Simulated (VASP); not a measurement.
Here is a VASP 6.6.1 calculation.

File INCAR:

```
ALGO = Normal ; DIPOL = 0.5 0.5 0.500
EDIFF = 1E-6 ; ENCUT = 400
GGA = PE ; GGA_COMPAT = F
IDIPOL = 3 ; ISIF = 2
ISMEAR = 0 ; IVDW = 12
LASPH = T ; LCHARG = T
LDIPOL = T ; LELF = T
LREAL = F ; LVACPOTAV = T
LVHAR = T ; LWAVE = F
NBANDS = 20 ; NELM = 120
NELMDL = -8 ; PREC = Accurate
SIGMA = 0.02
```

File KPOINTS:

```
k-points
0
Gamma
  9 9 1
```

File POSCAR:

```
Te2W
1.0
    3.5100000000      0.0000000000      0.0000000000
   -1.7550000000      3.0397491673      0.0000000000
    0.0000000000      0.0000000000     32.0000000000
W Te
1 2
Direct
    0.0000000000      0.0000000000      0.5000000000
    0.3333333333      0.6666666667      0.5582343750
    0.3333333333      0.6666666667      0.4417656250
```

Potentials or basis: VASP PAW PBE potentials, release 64 (W_sv, Te).

Launch:

```console
$ cat potpaw_PBE.64/W_sv/POTCAR potpaw_PBE.64/Te/POTCAR > POTCAR
$ mpirun -np 1 vasp_std > vasp.out
```

(1) What does it give for the largest force?

(2) Estimate the band gap on the k mesh.

(3) What does it give for the dispersion energy per atom?

## Answers

(1) 0.534 eV/Å.

(2) 1.26 eV.

(3) -0.385 eV.

Caveat: spin-orbit coupling is left out, which moves the levels of the heavy elements.

Timing: the PBE+D3(BJ) single point behind this (3 atoms in its input) took 1.8 min (wall time) on one MPI rank of Intel Xeon 8481C. The host was shared with other jobs.
